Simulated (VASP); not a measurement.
Al4BSbP2: single point with PBE

Al4BSbP2:

```
CELL_PARAMETERS angstrom
5.19733 0.00000 0.00000
0.00000 5.19733 0.00000
0.00000 0.00000 5.20564
ATOMIC_POSITIONS crystal
Al 0.50000 0.00000 0.00000
Al 0.50000 0.50000 0.50000
Al 0.00000 0.00000 0.50000
Al 0.00000 0.50000 0.00000
B 0.00000 0.00000 0.00000
Sb 0.50000 0.50000 0.00000
P 0.50000 0.00000 0.50000
P 0.00000 0.50000 0.50000
```

* Program: VASP 6.6.1
* Task: single point
* Functional: PBE
* Potentials or basis: VASP PAW PBE potentials, release 64 (Al, B, Sb, P)
* Cutoff: 500 eV
* k mesh: 3 × 3 × 3
* Occupations: gaussian, width 0.2 eV
* Spin: no spin polarisation

```yaml
Pressure: 0.0 GPa
Band_gap_on_the_k_mesh: zero (bands 15 and 16 overlap by 1.49 eV)
```

Stress tensor (GPa, compression positive):
```
-0.38  0.00  0.00
 0.00 -0.38  0.00
 0.00  0.00  0.78
```

Levels at points of the mesh, in eV from the Fermi level:
```tsv
k point	band 13	band 14	band 15	band 16	band 17	band 18
(0.00, 0.00, 0.00)	-1.63	-1.59	-1.45	-0.98	0.88	0.92
```

Run time: 30 s on 1 thread of Intel Xeon 8481C, with other jobs on the host, peak memory 0.25 GiB.

Caveat: the k points lie up to 0.40 Å⁻¹ apart, too coarse for converged energies and pressures of a metal; spin-orbit coupling is left out, which moves the levels of the heavy elements.
